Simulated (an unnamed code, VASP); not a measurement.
## Tl: VASP beside the unnamed code

```
Tl
1.0
     3.52378    0.00000    0.00000
    -1.76189    3.05168    0.00000
     0.00000    0.00000    5.63336
Tl
2
Cartesian
  0.0000 2.0345 1.4083
  1.7619 1.0172 4.2250
```

Change from the starting cell: volume scaled by 1.06, PAW files.

Alike in both runs: task electric field gradients; functional LDA; k mesh 11 × 11 × 6; occupations fermi-dirac, width 0.05 eV; no spin polarisation.

|  | VASP | unnamed code |
| --- | --- | --- |
| version | VASP 6.6.1 | unnamed code |
| potentials or method | VASP PAW LDA potentials, release 64 (Tl_d) | PAW with the unnamed code's default frozen-core files, scalar-relativistic |
| plane-wave cutoff (eV) | 520 | 420 |
| valence electrons in the cell | 26 | 26 |

```csv
,VASP,unnamed code,unnamed code less VASP
pressure (GPa),-3.4,-3.4,-0.02
"traceless stress, the component that is largest in VASP (GPa)",-0.29,-0.32,-0.038
size of Vzz on the site where it differs most (V/Å²),20.9,21.5,+0.67
```

LDA's correlation is that of Perdew and Zunger in VASP and of Perdew and Wang (1992) in the unnamed code.

Neither program's run includes spin-orbit coupling.

How long it took:

- unnamed code: 4.1 s of wall time on 1 thread of an Arm Neoverse V2, started by `dft run input.yaml --threads 1 --pin off --max-ram 3072MiB --backend cpu --events-out ev --progress --plain --runs-dir out`.

Each run was timed once on a host shared with other jobs, which can slow it. A run may also have computed things that aren't shown. The unnamed code was a development build. These times show the scale of the cost.
